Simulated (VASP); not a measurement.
# BiN (Pm-3m) in VASP: single point with PBE

Aim: the single point of BiN with PBE.

Everything below comes from runs of VASP 6.6.1. Logs are shortened: lines on timing, memory, paths and dates and some standing lists are left out, and cuts for length are marked.

## Step 1: The cell of the first run

It takes space group Pm-3m (No. 221, cubic). The conventional cell has a = 3.183 Å, b = 3.183 Å, c = 3.183 Å, α = 90.00°, β = 90.00°, γ = 90.00°. Bi (site symmetry m-3m) has 8 N at 2.76 Å and 6 Bi at 3.18 Å within 3.6 Å. Within 3.6 Å of N (site symmetry m-3m) lie 8 Bi at 2.76 Å and 6 N at 3.18 Å.

The cell was built from a structure type or drawn by symmetry, and may not be a known phase.

## Step 2: Single point, PBE

Contents of INCAR:

```
SYSTEM = BiN
  ALGO = Normal
  EDIFF = 1E-6
  ENCUT = 600
  GGA = PE
  GGA_COMPAT = .FALSE.
  ISIF = 2
  ISMEAR = 0
  LASPH = .TRUE.
  LCHARG = .FALSE.
  LREAL = .FALSE.
  LWAVE = .FALSE.
  NBANDS = 17
  NELM = 120
  PREC = Accurate
  SIGMA = 0.15
```

Contents of KPOINTS:

```
k-points
0
G
  4 4 4
  0 0 0
```

Contents of POSCAR:

```
BiN
1.0
    3.1826986558      0.0000000000      0.0000000000
    0.0000000000      3.1826986558      0.0000000000
    0.0000000000      0.0000000000      3.1826986558
Bi N
1 1
Direct
    0.0000000000      0.0000000000      0.0000000000
    0.5000000000      0.5000000000      0.5000000000
```

Potentials or basis: VASP PAW PBE potentials, release 64 (Bi_d, N).

Launch:

```bash
$ cat potpaw_PBE.64/Bi_d/POTCAR potpaw_PBE.64/N/POTCAR > POTCAR
$ mpirun -np 1 vasp_std > vasp.out
```

OUTCAR:

```text
SYSTEM = BiN
   EDIFF = 1E-6
   ENCUT = 600
   GGA = PE
   ISIF = 2
   ISMEAR = 0
   LASPH = .TRUE.
   LREAL = .FALSE.
   NELM = 120
   PREC = Accurate

 ion  position               nearest neighbor table
   1  0.000  0.000  0.000-   2 2.76   2 2.76   2 2.76   2 2.76   2 2.76   2 2.76   2 2.76   2 2.76

   2  0.500  0.500  0.500-   1 2.76   1 2.76   1 2.76   1 2.76   1 2.76   1 2.76   1 2.76   1 2.76

  LATTYP: Found a simple cubic cell.
 ALAT       =     3.1826986558

  Lattice vectors:

 A1 = (   3.1826986558,   0.0000000000,   0.0000000000)
 A2 = (   0.0000000000,   3.1826986558,   0.0000000000)
 A3 = (   0.0000000000,   0.0000000000,   3.1826986558)

Analysis of symmetry for initial positions (statically):
=====================================================================
 Subroutine PRICEL returns:
 Original cell was already a primitive cell.

 Routine SETGRP: Setting up the symmetry group for a
 simple cubic supercell.

 Subroutine GETGRP returns: Found 48 space group operations
 (whereof 48 operations were pure point group operations)
 out of a pool of 48 trial point group operations.

The static configuration has the point symmetry O_h .

Analysis of symmetry for dynamics (positions and initial velocities):
=====================================================================
 Subroutine PRICEL returns:
 Original cell was already a primitive cell.

 Routine SETGRP: Setting up the symmetry group for a
 simple cubic supercell.

 Subroutine GETGRP returns: Found 48 space group operations
 (whereof 48 operations were pure point group operations)
 out of a pool of 48 trial point group operations.

The dynamic configuration has the point symmetry O_h .

 Subroutine INISYM returns: Found 48 space group operations
 (whereof 48 operations are pure point group operations),
 and found     1 'primitive' translations

----------------------------------------------------------------------------------------

                                     Primitive cell

  volume of cell :      32.2394

  direct lattice vectors                    reciprocal lattice vectors
     3.182698656  0.000000000  0.000000000     0.314198769  0.000000000  0.000000000
     0.000000000  3.182698656  0.000000000     0.000000000  0.314198769  0.000000000
     0.000000000  0.000000000  3.182698656     0.000000000  0.000000000  0.314198769

  length of vectors
     3.182698656  3.182698656  3.182698656     0.314198769  0.314198769  0.314198769

  position of ions in fractional coordinates (direct lattice)
     0.000000000  0.000000000  0.000000000
     0.500000000  0.500000000  0.500000000

  ion indices of the primitive-cell ions
   primitive index   ion index
                 1           1
                 2           2

----------------------------------------------------------------------------------------

 KPOINTS: k-points

Automatic generation of k-mesh.
 Grid dimensions read from file:
 generate k-points for:    4    4    4

 Generating k-lattice:

  Cartesian coordinates                     Fractional coordinates (reciprocal lattice)
     0.078549692  0.000000000  0.000000000     0.250000000  0.000000000  0.000000000
     0.000000000  0.078549692  0.000000000     0.000000000  0.250000000  0.000000000
     0.000000000  0.000000000  0.078549692     0.000000000  0.000000000  0.250000000

  Length of vectors
     0.078549692  0.078549692  0.078549692

  Shift w.r.t. Gamma in fractional coordinates (k-lattice)
     0.000000000  0.000000000  0.000000000

 Subroutine IBZKPT returns following result:
 ===========================================

 Found     10 irreducible k-points:

 Following reciprocal coordinates:
            Coordinates               Weight
  0.000000  0.000000  0.000000      1.000000
  0.250000  0.000000  0.000000      6.000000
  0.500000  0.000000  0.000000      3.000000
  0.250000  0.250000  0.000000     12.000000
  0.500000  0.250000  0.000000     12.000000
  0.500000  0.500000  0.000000      3.000000
  0.250000  0.250000  0.250000      8.000000
  0.500000  0.250000  0.250000     12.000000
  0.500000  0.500000  0.250000      6.000000
  0.500000  0.500000  0.500000      1.000000
   k-points           NKPTS =     10   k-points in BZ     NKDIM =     10   number of bands    NBANDS=     17
   number of dos      NEDOS =    301   number of ions     NIONS =      2
   total plane-waves  NPLWV =  21952
   dimension x,y,z NGX =    28 NGY =   28 NGZ =   28
   dimension x,y,z NGXF=    56 NGYF=   56 NGZF=   56
   ions per type =               1   1
   NGX,Y,Z   is equivalent  to a cutoff of  14.63, 14.63, 14.63 a.u.
   NGXF,Y,Z  is equivalent  to a cutoff of  29.25, 29.25, 29.25 a.u.
 SYSTEM =  BiN
   PREC   = accura    normal or accurate (medium, high low for compatibility)
   ISTART =      0    job   : 0-new  1-cont  2-samecut
   ICHARG =      2    charge: 1-file 2-atom 10-const
   ISPIN  =      1    spin polarized calculation?
   LNONCOLLINEAR =      F non collinear calculations
   LSORBIT =      F    spin-orbit coupling
   LASPH  =      T    aspherical Exc in radial PAW
   ENCUT  =  600.0 eV  44.10 Ry    6.64 a.u.   6.36  6.36  6.36*2*pi/ulx,y,z
   NELM   =    120;   NELMIN=  2; NELMDL= -5     # of ELM steps
   EDIFF  = 0.1E-05   stopping-criterion for ELM
   LREAL  =      F    real-space projection
   EDIFFG = 0.1E-04   stopping-criterion for IOM
   NSW    =      0    number of steps for IOM
   IBRION =     -1    ionic relax: 0-MD 1-quasi-New 2-CG
   NFREE  =      0    steps in history (QN), initial steepest desc. (CG)
   ISIF   =      2    stress and relaxation
   ISYM   =      2    0-nonsym 1-usesym 2-fastsym
   POTIM  = 0.5000    time-step for ionic-motion
   TEBEG  =    0.0;   TEEND  =   0.0 temperature during run
   PSTRESS=    0.0 pullay stress
   NELECT =      20.0000    total number of electrons
   NUPDOWN=      -1.0000    fix difference up-down
   EMIN   =  10.00;   EMAX   =-10.00  energy-range for DOS
   EFERMI =   0.00;   METHOD = LEGACY
   ISMEAR =     0;   SIGMA  =   0.15  broadening in eV -4-tet -1-fermi 0-gaus
   EFERMI_NEDOS =   21; number of points for ismear=-14 and -15
   IALGO  =     38    algorithm
   IMIX   =      4    mixing-type and parameters
     AMIX     =   0.40;   BMIX     =  1.00
     AMIX_MAG =   1.60;   BMIX_MAG =  1.00
  volume/ion in A,a.u.               =      16.12       108.78
  Fermi-wavevector in a.u.,A,eV,Ry     =   1.396227  2.638486 26.523868  1.949449
  Thomas-Fermi vector in A             =   2.519602
   LORBIT       =      0    0 simple, 1 ext, 2 COOP (PROOUT), +10 PAW based schemes
   GGA     = PE    functional components
   LHFCALC =     F    Hartree Fock is set to
   AEXX    =    0.0000 exact exchange contribution
   IVDW    =     0    specifies the selected vdW correction
   LEPSILON=     F    determine dielectric tensor
   LRPA    =     F    only Hartree local field effects (RPA)
 non-spin polarized calculation
 Gauss-broadening in eV      SIGMA  =   0.15
  energy-cutoff  :      600.00
  volume of cell :       32.24
 maximum number of plane-waves:      1108
 NGX is ok and might be reduce to    28
   NGX = 13   NGY = 13   NGZ = 13

 number of electron      20.0000003 magnetization

 Free energy of the ion-electron system (eV)
  ---------------------------------------------------
  ext. energy  EPLUGINS =         0.00000000
  ---------------------------------------------------
  free energy    TOTEN  =        -9.40885458 eV

  energy without entropy =       -9.39425895  energy(sigma->0) =       -9.40155676

 E-fermi :   9.1808     XC(G=0): -11.6311

 val. band max:        9.0982759031   @ k =   0.2500   0.2500   0.0000
 cond. band min:       9.5700381415   @ k =   0.5000   0.0000   0.0000
 fundamental gap:      0.4717622384
 Fermi energy:         9.1808193339

 k-point     1 :       0.0000    0.0000    0.0000
  band No.  band energies     occupation
      1     -14.4671      2.00000
      2     -14.4671      2.00000
      3     -14.0238      2.00000
      4     -14.0238      2.00000
      5     -14.0238      2.00000
      6      -6.9878      2.00000
[... 9 lines left out ...]
     16      25.3729      0.00000
     17      25.9128      0.00000

 k-point     2 :       0.2500    0.0000    0.0000
  band No.  band energies     occupation
      1     -14.4583      2.00000
      2     -14.3093      2.00000
      3     -14.0775      2.00000
      4     -14.0775      2.00000
      5     -14.0193      2.00000
      6      -6.1316      2.00000
[... 9 lines left out ...]
     16      22.4442      0.00000
     17      25.2869      0.00000

 k-point     3 :       0.5000    0.0000    0.0000
  band No.  band energies     occupation
      1     -14.4495      2.00000
      2     -14.1521      2.00000
      3     -14.1305      2.00000
      4     -14.1305      2.00000
      5     -14.0148      2.00000
      6      -4.1759      2.00000
[... 9 lines left out ...]
     16      24.5085      0.00000
     17      25.1196      0.00000

 k-point     4 :       0.2500    0.2500    0.0000
  band No.  band energies     occupation
      1     -14.3791      2.00000
      2     -14.2156      2.00000
      3     -14.1464      2.00000
      4     -14.0732      2.00000
      5     -14.0692      2.00000
      6      -5.3078      2.00000
[... 9 lines left out ...]
     16      23.0594      0.00000
     17      23.9452      0.00000

 k-point     5 :       0.5000    0.2500    0.0000
  band No.  band energies     occupation
      1     -14.3525      2.00000
      2     -14.2140      2.00000
      3     -14.1224      2.00000
      4     -14.0688      2.00000
      5     -14.0649      2.00000
      6      -3.6399      2.00000
[... 9 lines left out ...]
     16      23.2626      0.00000
     17      24.2323      0.00000

 k-point     6 :       0.5000    0.5000    0.0000
  band No.  band energies     occupation
      1     -14.2983      2.00000
      2     -14.2948      2.00000
      3     -14.1144      2.00000
      4     -14.1144      2.00000
      5     -13.9412      2.00000
      6      -2.9602      2.00000
[... 9 lines left out ...]
     16      23.0652      0.00000
     17      23.0652      0.00000

 k-point     7 :       0.2500    0.2500    0.2500
  band No.  band energies     occupation
      1     -14.2095      2.00000
      2     -14.2095      2.00000
      3     -14.1458      2.00000
      4     -14.1300      2.00000
      5     -14.1300      2.00000
      6      -4.5545      2.00000
[... 9 lines left out ...]
     16      23.0023      0.00000
     17      24.9612      0.00000

 k-point     8 :       0.5000    0.2500    0.2500
  band No.  band energies     occupation
      1     -14.2068      2.00000
      2     -14.2021      2.00000
      3     -14.1913      2.00000
      4     -14.1255      2.00000
      5     -14.0370      2.00000
      6      -3.2608      2.00000
[... 9 lines left out ...]
     16      22.5176      0.00000
     17      25.5611      0.00000

 k-point     9 :       0.5000    0.5000    0.2500
  band No.  band energies     occupation
      1     -14.2737      2.00000
      2     -14.1841      2.00000
      3     -14.1841      2.00000
      4     -14.1180      2.00000
      5     -13.9381      2.00000
      6      -2.8189      2.00000
[... 9 lines left out ...]
     16      22.2868      0.00000
     17      28.2957      0.00000

 k-point    10 :       0.5000    0.5000    0.5000
  band No.  band energies     occupation
      1     -14.2524      2.00000
      2     -14.2524      2.00000
      3     -14.2524      2.00000
      4     -13.9349      2.00000
      5     -13.9349      2.00000
      6      -2.6640      2.00000
[... 9 lines left out ...]
     16      22.3939      0.00000
     17      28.3826      0.00000

------------------------ aborting loop because EDIFF is reached ----------------------------------------

  FORCE on cell =-STRESS in cart. coord.  units (eV):
  Direction    XX          YY          ZZ          XY          YZ          ZX
  --------------------------------------------------------------------------------------
  -------------------------------------------------------------------------------------
  Total        0.0403440      0.0403440      0.0403440     -0.0000000      0.0000000      0.0000000
  in kB        2.0049476      2.0049476      2.0049476     -0.0000000      0.0000000      0.0000000
  external PRESSURE =       2.0049476 kB  Pullay stress =       0.0000000 kB

 VOLUME and BASIS-vectors are now :
 -----------------------------------------------------------------------------
  energy-cutoff  :      600.00
  volume of cell :       32.24
      direct lattice vectors                 reciprocal lattice vectors
     3.182698656  0.000000000  0.000000000     0.314198769  0.000000000  0.000000000
     0.000000000  3.182698656  0.000000000     0.000000000  0.314198769  0.000000000
     0.000000000  0.000000000  3.182698656     0.000000000  0.000000000  0.314198769

 POSITION                                       TOTAL-FORCE (eV/Angst)
 -----------------------------------------------------------------------------------
      0.00000      0.00000      0.00000         0.000000      0.000000      0.000000
      1.59135      1.59135      1.59135         0.000000      0.000000      0.000000
 -----------------------------------------------------------------------------------
    total drift:                               -0.000000      0.000000      0.000000

  FREE ENERGIE OF THE ION-ELECTRON SYSTEM (eV)
  ---------------------------------------------------
  free  energy   TOTEN  =        -9.4088545808 eV

  energy  without entropy=       -9.3942589487  energy(sigma->0) =       -9.40155676
```

It took 12 s on 1 thread of Intel Xeon Platinum 8375C at 2.90GHz (Ice Lake), shared host; peak memory 0.15 GiB.

What came out:

| Item | Value |
| --- | --- |
| Free energy | -9.4089 eV |
| Pressure | 0.2 GPa |
| Band gap on the k mesh | zero (bands 10 and 11 overlap by 1.84 eV) |

Caveat: the k points lie up to 0.49 Å⁻¹ apart, too coarse for converged energies and pressures of a metal; spin-orbit coupling is left out, which moves the levels of the heavy elements.
